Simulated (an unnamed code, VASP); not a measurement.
As in VASP and in the unnamed code

The input INCAR:

```
SYSTEM = As
PREC     = Accurate       ! precision mode
ENCUT    = 500            ! plane-wave cutoff, eV
EDIFF    = 1E-6           ! SCF threshold, eV
ISMEAR   = -1             ! smearing method
SIGMA    = 0.03           ! smearing width, eV
LREAL    = .False.        ! projectors in reciprocal space
LASPH    = .True.         ! aspherical terms in the spheres
NELM     = 120            ! most SCF steps
ALGO     = Normal         ! electronic algorithm
ISIF     = 2              ! what is computed and relaxed
LWAVE    = .False.        ! write WAVECAR
LCHARG   = .True.         ! write CHGCAR
LELF     = .True.         ! ELF
LVHAR    = .True.       
NBANDS   = 12             ! bands
GGA_COMPAT= .False.
```

Contents of KPOINTS:

```
regular mesh
0
Gamma
  10 10 10
  0 0 0
```

File POSCAR:

```
As
1.0
    1.8799878575      1.0854114956      3.3276505507
   -1.8799878575      1.0854114956      3.3276505507
    0.0000000000     -2.1708229912      3.3276505507
As
2
Direct
    0.7695128170      0.7695128170      0.7695128170
    0.2304871830      0.2304871830      0.2304871830
```

Input for the unnamed code:

```yaml
crystal:
  lattice:
    - [1.8799878575, 1.0854114956, 3.3276505507]
    - [-1.8799878575, 1.0854114956, 3.3276505507]
    - [0.0, -2.1708229912, 3.3276505507]
  atoms:
    - { symbol: As, position: [0.769512817, 0.769512817, 0.769512817] }
    - { symbol: As, position: [0.230487183, 0.230487183, 0.230487183] }
hamiltonian:
  xc: lda
  pseudopotentials:
    kind: paw
    paw:
      As: "pseudopotentials/As.paw"
basis:
  ecutwfc: 420
  fft_grid_basis: typed
kpoints:
  mp_grid: { grid: [10, 10, 10], shift: [0, 0, 0] }
magnetization:
  spin_polarized: false
scf:
  occupations: { method: fermi_dirac, width: 0.03 }
  lower_state_search: "off"
output:
  stress: true
```

Alike in both runs: task single point; functional LDA; k mesh 10 × 10 × 10; occupations fermi-dirac, width 0.03 eV; no spin polarisation.

```csv
,VASP,unnamed code
version,VASP 6.6.1,unnamed code
potentials or method,"VASP PAW LDA potentials, release 64 (As), cutoff 500 eV","plane waves (420 eV) with PAW, scalar-relativistic"
valence electrons in the cell,10,30
```

```tsv
	VASP	unnamed code	unnamed code less VASP
pressure (GPa)	0.5	0.0	-0.45
traceless stress, the component that is largest in VASP (GPa)	-0.21	-0.10	+0.114
```

LDA's correlation is that of Perdew and Zunger in VASP and of Perdew and Wang (1992) in the unnamed code. VASP's potentials hold 10 valence electrons a cell and the unnamed code's 30, so a difference there can come from the potentials and not from the codes.

How long it took:

|  | VASP | unnamed code |
| --- | --- | --- |
| wall time | not given | 2.2 s |
| run on | 1 core | 2 threads |
| processor | Intel Xeon Platinum 8375C (Ice Lake) | Arm Neoverse V1 |
| launch command | `mpirun -np 1 vasp_std > vasp.out` | `dft run input.yaml --threads 2 --pin off --max-ram 5120MiB --backend cpu --events-out ev --progress --plain --runs-dir out` |

Each time is that of a single run on a host shared with other jobs, which can slow it. A time includes anything else that the run computed. The unnamed code was a development build. These times show the scale of the cost.
